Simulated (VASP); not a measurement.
# Y4P (P-43m) in VASP: further runs

Runs on Y4P. Level: PBE. Tasks: relaxation of cell and atoms.

All numbers are computed with VASP 6.6.1; they aren't measurements. Logs are shortened: lines on timing, memory, paths and dates and some standing lists are left out, and cuts for length are marked.

## Step 1: The cell of the first run

Symmetry: P-43m, No. 215, cubic system. Conventional cell: a = 5.885 Å, b = 5.885 Å, c = 5.885 Å, α = 90.00°, β = 90.00°, γ = 90.00°. Within 3.4 Å of Y (site symmetry 3m) lie 1 P at 2.55 Å. Within 3.4 Å of P (site symmetry -43m) lie 4 Y at 2.55 Å.

## Step 2: Relaxation of cell and atoms, PBE (atoms taken out)

INCAR reads:

```
SYSTEM = Y4P
ALGO = Normal
EDIFF = 1E-6
EDIFFG = -0.04
ENCUT = 600
GGA = PE
IBRION = 2
ISIF = 3
ISMEAR = 0
LASPH = .TRUE.
LCHARG = .FALSE.
LREAL = .FALSE.
LWAVE = .FALSE.
NELM = 100
NSW = 90
PREC = Accurate
SIGMA = 0.1
```

KPOINTS reads:

```
k-points
0
G
  4 4 4
  0 0 0
```

POSCAR reads:

```
Y4P
1.0
    5.8846391800      0.0000000000      0.0000000000
    0.0000000000      5.8846391800      0.0000000000
    0.0000000000      0.0000000000      5.8846391800
Y P
4 1
Direct
    0.2500000000      0.2500000000      0.2500000000
    0.7500000000      0.7500000000      0.2500000000
    0.7500000000      0.2500000000      0.7500000000
    0.2500000000      0.7500000000      0.7500000000
    0.0000000000      0.0000000000      0.0000000000
```

Potentials or basis: VASP PAW PBE potentials, release 64 (Y_sv, P).

Started as:

```bash
cat potpaw_PBE.64/Y_sv/POTCAR potpaw_PBE.64/P/POTCAR > POTCAR
mpirun -np 1 vasp_std > vasp.out
```

OUTCAR:

```text
SYSTEM = Y4P
   EDIFF = 1E-6
   EDIFFG = -0.04
   ENCUT = 600
   GGA = PE
   IBRION = 2
   ISIF = 3
   ISMEAR = 0
   LASPH = .TRUE.
   LREAL = .FALSE.
   NELM = 100
   NSW = 90
   PREC = Accurate

 ion  position               nearest neighbor table
   1  0.250  0.250  0.250-   5 2.55   3 4.16   4 4.16   2 4.16   3 4.16   4 4.16   2 4.16   4 4.16
                             4 4.16   2 4.16   3 4.16   3 4.16   2 4.16
   2  0.750  0.750  0.250-   5 2.55   3 4.16   4 4.16   1 4.16   3 4.16   4 4.16   1 4.16   3 4.16
                             3 4.16   1 4.16   4 4.16   4 4.16   1 4.16
   3  0.750  0.250  0.750-   5 2.55   2 4.16   4 4.16   1 4.16   1 4.16   2 4.16   2 4.16   4 4.16
                             2 4.16   1 4.16   4 4.16   1 4.16   4 4.16
   4  0.250  0.750  0.750-   5 2.55   2 4.16   3 4.16   1 4.16   1 4.16   2 4.16   1 4.16   3 4.16
                             1 4.16   2 4.16   3 4.16   2 4.16   3 4.16
   5  0.000  0.000  0.000-   1 2.55   2 2.55   3 2.55   4 2.55

  LATTYP: Found a simple cubic cell.
 ALAT       =     5.8846391800

  Lattice vectors:

 A1 = (   5.8846391800,   0.0000000000,   0.0000000000)
 A2 = (   0.0000000000,   5.8846391800,   0.0000000000)
 A3 = (   0.0000000000,   0.0000000000,   5.8846391800)

Analysis of symmetry for initial positions (statically):
=====================================================================
 Subroutine PRICEL returns:
 Original cell was already a primitive cell.

 Routine SETGRP: Setting up the symmetry group for a
 simple cubic supercell.

 Subroutine GETGRP returns: Found 24 space group operations
 (whereof 24 operations were pure point group operations)
 out of a pool of 48 trial point group operations.

The static configuration has the point symmetry T_d .

Analysis of symmetry for dynamics (positions and initial velocities):
=====================================================================
 Subroutine PRICEL returns:
 Original cell was already a primitive cell.

 Routine SETGRP: Setting up the symmetry group for a
 simple cubic supercell.

 Subroutine GETGRP returns: Found 24 space group operations
 (whereof 24 operations were pure point group operations)
 out of a pool of 48 trial point group operations.

The dynamic configuration has the point symmetry T_d .

 Subroutine INISYM returns: Found 24 space group operations
 (whereof 24 operations are pure point group operations),
 and found     1 'primitive' translations

----------------------------------------------------------------------------------------

                                     Primitive cell

  volume of cell :     203.7790

  direct lattice vectors                    reciprocal lattice vectors
     5.884639180  0.000000000  0.000000000     0.169933953  0.000000000  0.000000000
     0.000000000  5.884639180  0.000000000     0.000000000  0.169933953  0.000000000
     0.000000000  0.000000000  5.884639180     0.000000000  0.000000000  0.169933953

  length of vectors
     5.884639180  5.884639180  5.884639180     0.169933953  0.169933953  0.169933953

  position of ions in fractional coordinates (direct lattice)
     0.250000000  0.250000000  0.250000000
     0.750000000  0.750000000  0.250000000
     0.750000000  0.250000000  0.750000000
     0.250000000  0.750000000  0.750000000
     0.000000000  0.000000000  0.000000000

  ion indices of the primitive-cell ions
   primitive index   ion index
                 1           1
                 2           2
                 3           3
                 4           4
                 5           5

----------------------------------------------------------------------------------------

 KPOINTS: k-points

Automatic generation of k-mesh.
 Grid dimensions read from file:
 generate k-points for:    4    4    4

 Generating k-lattice:

  Cartesian coordinates                     Fractional coordinates (reciprocal lattice)
     0.042483488  0.000000000  0.000000000     0.250000000  0.000000000  0.000000000
     0.000000000  0.042483488  0.000000000     0.000000000  0.250000000  0.000000000
     0.000000000  0.000000000  0.042483488     0.000000000  0.000000000  0.250000000

  Length of vectors
     0.042483488  0.042483488  0.042483488

  Shift w.r.t. Gamma in fractional coordinates (k-lattice)
     0.000000000  0.000000000  0.000000000

 Subroutine IBZKPT returns following result:
 ===========================================

 Found     10 irreducible k-points:

 Following reciprocal coordinates:
            Coordinates               Weight
  0.000000  0.000000  0.000000      1.000000
  0.250000  0.000000  0.000000      6.000000
  0.500000  0.000000  0.000000      3.000000
  0.250000  0.250000  0.000000     12.000000
  0.500000  0.250000  0.000000     12.000000
  0.500000  0.500000  0.000000      3.000000
  0.250000  0.250000  0.250000      8.000000
  0.500000  0.250000  0.250000     12.000000
  0.500000  0.500000  0.250000      6.000000
  0.500000  0.500000  0.500000      1.000000
   k-points           NKPTS =     10   k-points in BZ     NKDIM =     10   number of bands    NBANDS=     29
   number of dos      NEDOS =    301   number of ions     NIONS =      5
   total plane-waves  NPLWV = 110592
   dimension x,y,z NGX =    48 NGY =   48 NGZ =   48
   dimension x,y,z NGXF=    96 NGYF=   96 NGZF=   96
   ions per type =               4   1
   NGX,Y,Z   is equivalent  to a cutoff of  13.56, 13.56, 13.56 a.u.
   NGXF,Y,Z  is equivalent  to a cutoff of  27.12, 27.12, 27.12 a.u.
 SYSTEM =  Y4P
   PREC   = accura    normal or accurate (medium, high low for compatibility)
   ISTART =      0    job   : 0-new  1-cont  2-samecut
   ICHARG =      2    charge: 1-file 2-atom 10-const
   ISPIN  =      1    spin polarized calculation?
   LNONCOLLINEAR =      F non collinear calculations
   LSORBIT =      F    spin-orbit coupling
   LASPH  =      T    aspherical Exc in radial PAW
   ENCUT  =  600.0 eV  44.10 Ry    6.64 a.u.  11.75 11.75 11.75*2*pi/ulx,y,z
   NELM   =    100;   NELMIN=  2; NELMDL= -5     # of ELM steps
   EDIFF  = 0.1E-05   stopping-criterion for ELM
   LREAL  =      F    real-space projection
   EDIFFG = -.4E-01   stopping-criterion for IOM
   NSW    =     90    number of steps for IOM
   IBRION =      2    ionic relax: 0-MD 1-quasi-New 2-CG
   NFREE  =      1    steps in history (QN), initial steepest desc. (CG)
   ISIF   =      3    stress and relaxation
   ISYM   =      2    0-nonsym 1-usesym 2-fastsym
   POTIM  = 0.5000    time-step for ionic-motion
   TEBEG  =    0.0;   TEEND  =   0.0 temperature during run
   PSTRESS=    0.0 pullay stress
   NELECT =      49.0000    total number of electrons
   NUPDOWN=      -1.0000    fix difference up-down
   EMIN   =  10.00;   EMAX   =-10.00  energy-range for DOS
   EFERMI =   0.00;   METHOD = LEGACY
   ISMEAR =     0;   SIGMA  =   0.10  broadening in eV -4-tet -1-fermi 0-gaus
   EFERMI_NEDOS =   21; number of points for ismear=-14 and -15
   IALGO  =     38    algorithm
   IMIX   =      4    mixing-type and parameters
     AMIX     =   0.40;   BMIX     =  1.00
     AMIX_MAG =   1.60;   BMIX_MAG =  1.00
  volume/ion in A,a.u.               =      40.76       275.03
  Fermi-wavevector in a.u.,A,eV,Ry     =   1.018014  1.923767 14.100428  1.036352
  Thomas-Fermi vector in A             =   2.151447
   LORBIT       =      0    0 simple, 1 ext, 2 COOP (PROOUT), +10 PAW based schemes
   GGA     = PE    functional components
   LHFCALC =     F    Hartree Fock is set to
   AEXX    =    0.0000 exact exchange contribution
   IVDW    =     0    specifies the selected vdW correction
   LEPSILON=     F    determine dielectric tensor
   LRPA    =     F    only Hartree local field effects (RPA)
 conjugate gradient relaxation of ions
 non-spin polarized calculation
 Gauss-broadening in eV      SIGMA  =   0.10
  energy-cutoff  :      600.00
  volume of cell :      203.78
 maximum number of plane-waves:      6859
 NGX is ok and might be reduce to    48

--------------------------------------- Ionic step        1  -------------------------------------------

 number of electron      48.9999997 magnetization

 Free energy of the ion-electron system (eV)
  ---------------------------------------------------
  ext. energy  EPLUGINS =         0.00000000
  ---------------------------------------------------
  free energy    TOTEN  =       -30.63081135 eV

  energy without entropy =      -30.56428437  energy(sigma->0) =      -30.59754786

------------------------ aborting loop because EDIFF is reached ----------------------------------------

  FORCE on cell =-STRESS in cart. coord.  units (eV):
  Direction    XX          YY          ZZ          XY          YZ          ZX
  --------------------------------------------------------------------------------------
  -------------------------------------------------------------------------------------
  Total       -3.3569608     -3.3569608     -3.3569608     -0.0000000      0.0000000     -0.0000000
  in kB      -26.3935211    -26.3935211    -26.3935211     -0.0000000      0.0000000     -0.0000000
  external PRESSURE =     -26.3935211 kB  Pullay stress =       0.0000000 kB
[... 219 lines left out ...]
  energy  without entropy=      -31.5351717259  energy(sigma->0) =      -31.55276981

--------------------------------------- Ionic step        7  -------------------------------------------

 number of electron      49.0000004 magnetization

 Free energy of the ion-electron system (eV)
  ---------------------------------------------------
  ext. energy  EPLUGINS =         0.00000000
  ---------------------------------------------------
  free energy    TOTEN  =       -31.58910749 eV

  energy without entropy =      -31.55219143  energy(sigma->0) =      -31.57064946

 E-fermi :   2.8553     XC(G=0):  -8.9370

 val. band max:        2.8358083559   @ k =   0.5000   0.2500   0.0000
 cond. band min:       2.9062503539   @ k =   0.5000   0.0000   0.0000
 fundamental gap:      0.0704419979
 Fermi energy:         2.8552918491

 k-point     1 :       0.0000    0.0000    0.0000
  band No.  band energies     occupation
      1     -40.1675      2.00000
      2     -40.1301      2.00000
      3     -40.1301      2.00000
      4     -40.1301      2.00000
      5     -20.3120      2.00000
      6     -20.2760      2.00000
[... 341 lines left out ...]
  FREE ENERGIE OF THE ION-ELECTRON SYSTEM (eV)
  ---------------------------------------------------
  free  energy   TOTEN  =       -31.5891074887 eV

  energy  without entropy=      -31.5521914303  energy(sigma->0) =      -31.57064946

 reached required accuracy - stopping structural energy minimisation
```

Run time: 8 min. Hardware: 1 thread of Intel Xeon 8481C, shared host; peak memory 0.39 GiB.

Results:

```
Free energy                           : -31.5891 eV
Relaxed volume                        : 33.84 Å³/atom
Relaxed cell                          : a = 5.531 Å, b = 5.531 Å, c = 5.531 Å, α = 90.00°, β = 90.00°, γ = 90.00°
Space group after relaxing (to 0.1 Å) : P-43m (No. 215)
Energy gained by relaxing             : 191.7 meV/atom
Ionic steps                           : 7
Pressure after relaxing               : 0.0 GPa
Band gap on the k mesh                : zero (an odd number of electrons rules out a gap without spin polarisation)
```

The path:
| step | energy change (eV) | largest force (eV/Å) | pressure (GPa) | volume (Å³) |
| --- | --- | --- | --- | --- |
| 1 | 0.0000 | 1.0624 | -2.64 | 203.78 |
| 2 | -0.4389 | 1.3185 | -0.49 | 184.61 |
| 3 | -0.6060 | 1.4972 | 3.47 | 163.35 |
| 4 | -0.7986 | 0.8644 | 3.09 | 160.76 |
| 5 | -0.8590 | 0.1530 | 3.06 | 158.09 |
| 6 | -0.9396 | 0.0845 | 1.25 | 164.25 |
| 7 | -0.9583 | 0.0335 | 0.00 | 169.22 |

Final structure:
```
Y P
1.0
     5.53115    0.00000    0.00000
     0.00000    5.53115    0.00000
     0.00000    0.00000    5.53115
Y P
4 1
Cartesian
  1.5033 1.5033 1.5033
  4.0278 4.0278 1.5033
  4.0278 1.5033 4.0278
  1.5033 4.0278 4.0278
  0.0000 0.0000 0.0000
```

Caveat: the cell differs from its parent crystal (atoms taken out); the volume moved by over 15 % at a fixed basis, so the end points are rough.

## Step 3: Relaxation of cell and atoms, PBE (atoms taken out)

INCAR reads:

```
PREC     = Accurate       # precision mode
ENCUT    = 600            # plane-wave cutoff, eV
EDIFF    = 1E-6           # SCF threshold, eV
ISMEAR   = 0              # smearing method
SIGMA    = 0.1            # smearing width, eV
LREAL    = False          # projectors in reciprocal space
LASPH    = True           # aspherical terms in the spheres
NELM     = 60             # most SCF steps
ALGO     = Normal         # electronic algorithm
ISIF     = 3              # what is computed and relaxed
LWAVE    = False          # write WAVECAR
LCHARG   = False          # write CHGCAR
GGA      = PE             # functional
IBRION   = 2              # ionic algorithm
NSW      = 100            # ionic steps
EDIFFG   = -0.01          # ionic threshold
```

KPOINTS reads:

```
regular mesh
0
Gamma
  8 8 8
```

POSCAR reads:

```
Y4P
1.0
    5.5222544479      0.0000000000      0.0000000000
    0.0000000000      5.5222544479      0.0000000000
    0.0000000000      0.0000000000      5.5222544479
Y P
4 1
Direct
    0.2717235865      0.2717235865      0.2717235865
    0.7282764135      0.7282764135      0.2717235865
    0.7282764135      0.2717235865      0.7282764135
    0.2717235865      0.7282764135      0.7282764135
    0.0000000000      0.0000000000      0.0000000000
```

Potentials or basis: VASP PAW PBE potentials, release 64 (Y_sv, P).

Started as:

```bash
cat potpaw_PBE.64/Y_sv/POTCAR potpaw_PBE.64/P/POTCAR > POTCAR
mpirun -np 1 vasp_std > vasp.out
```

OUTCAR:

```text
PREC = Accurate
   ENCUT = 600
   EDIFF = 1E-6
   ISMEAR = 0
   LREAL = False
   LASPH = True
   NELM = 60
   ISIF = 3
   GGA = PE
   IBRION = 2
   NSW = 100
   EDIFFG = -0.01

 ion  position               nearest neighbor table
   1  0.272  0.272  0.272-   5 2.60   3 3.57   4 3.57   2 3.57   3 3.92   4 3.92   2 3.92   4 3.92
                             2 3.92   3 3.92   4 4.24   3 4.24   2 4.24
   2  0.728  0.728  0.272-   5 2.60   3 3.57   4 3.57   1 3.57   1 3.92   4 3.92   1 3.92   3 3.92
                             3 3.92   4 3.92   1 4.24   4 4.24   3 4.24
   3  0.728  0.272  0.728-   5 2.60   2 3.57   4 3.57   1 3.57   1 3.92   4 3.92   1 3.92   2 3.92
                             2 3.92   4 3.92   2 4.24   1 4.24   4 4.24
   4  0.272  0.728  0.728-   5 2.60   2 3.57   3 3.57   1 3.57   1 3.92   3 3.92   1 3.92   2 3.92
                             2 3.92   3 3.92   2 4.24   1 4.24   3 4.24
   5  0.000  0.000  0.000-   1 2.60   2 2.60   3 2.60   4 2.60
[... 352 lines left out ...]
  ext. energy  EPLUGINS =         0.00000000
  ---------------------------------------------------
  free energy    TOTEN  =       -31.58937011 eV

  energy without entropy =      -31.54845319  energy(sigma->0) =      -31.56891165

 E-fermi :   2.8974     XC(G=0):  -8.9292

 val. band max:        2.8961151050   @ k =   0.2500   0.2500   0.1250
 cond. band min:       2.8976243907   @ k =   0.1250   0.1250   0.0000
 fundamental gap:      0.0015092857
 Fermi energy:         2.8974014198

 k-point     1 :       0.0000    0.0000    0.0000
  band No.  band energies     occupation
      1     -40.1886      2.00000
      2     -40.1518      2.00000
      3     -40.1518      2.00000
      4     -40.1518      2.00000
      5     -20.3321      2.00000
      6     -20.2939      2.00000
[... 757 lines left out ...]
     28       3.5638      0.00000
     29       3.9365      0.00000

 [... further k-points ...]
[... 5 lines left out ...]
  --------------------------------------------------------------------------------------
  -------------------------------------------------------------------------------------
  Total        0.0040250      0.0040250      0.0040250      0.0000000     -0.0000000      0.0000000
  in kB        0.0380263      0.0380263      0.0380263      0.0000000     -0.0000000      0.0000000
  external PRESSURE =       0.0380263 kB  Pullay stress =       0.0000000 kB
[... 20 lines left out ...]
  FREE ENERGIE OF THE ION-ELECTRON SYSTEM (eV)
  ---------------------------------------------------
  free  energy   TOTEN  =       -31.5893701146 eV

  energy  without entropy=      -31.5484531920  energy(sigma->0) =      -31.56891165

 reached required accuracy - stopping structural energy minimisation
```

Wall time 9.6 min (1 thread of Intel Xeon 8481C, shared host); peak memory 0.47 GiB.

Results:

```yaml
Free_energy: -31.5894 eV
Relaxed_volume: 33.92 Å³/atom
Relaxed_cell: a = 5.535 Å, b = 5.535 Å, c = 5.535 Å, α = 90.00°, β = 90.00°, γ = 90.00°
Space_group_after_relaxing_to_0.1_Å: P-43m (No. 215)
Energy_gained_by_relaxing: 0.2 meV/atom
Ionic_steps: 5
Pressure_after_relaxing: 0.0 GPa
Band_gap_on_the_k_mesh: zero (an odd number of electrons rules out a gap without spin polarisation)
```

The path:
| step | energy change (eV) | largest force (eV/Å) | pressure (GPa) | volume (Å³) |
| --- | --- | --- | --- | --- |
| 1 | 0.0000 | 0.0071 | 0.27 | 168.40 |
| 2 | -0.0009 | 0.0258 | -0.07 | 169.78 |
| 3 | -0.0009 | 0.0223 | 0.00 | 169.51 |
| 4 | -0.0010 | 0.0108 | 0.01 | 169.55 |
| 5 | -0.0010 | 0.0012 | 0.00 | 169.59 |

Final structure:
```xyz
5
Lattice="5.5352 0.0000 0.0000 0.0000 5.5352 0.0000 0.0000 0.0000 5.5352" Properties=species:S:1:pos:R:3 pbc="T T T"
Y     1.5027    1.5027    1.5027
Y     4.0325    4.0325    1.5027
Y     4.0325    1.5027    4.0325
Y     1.5027    4.0325    4.0325
P     0.0000    0.0000    0.0000
```

Caveat: the cell differs from its parent crystal (atoms taken out).

The gap in the log of VASP goes by the Fermi energy; the results here count the filled bands.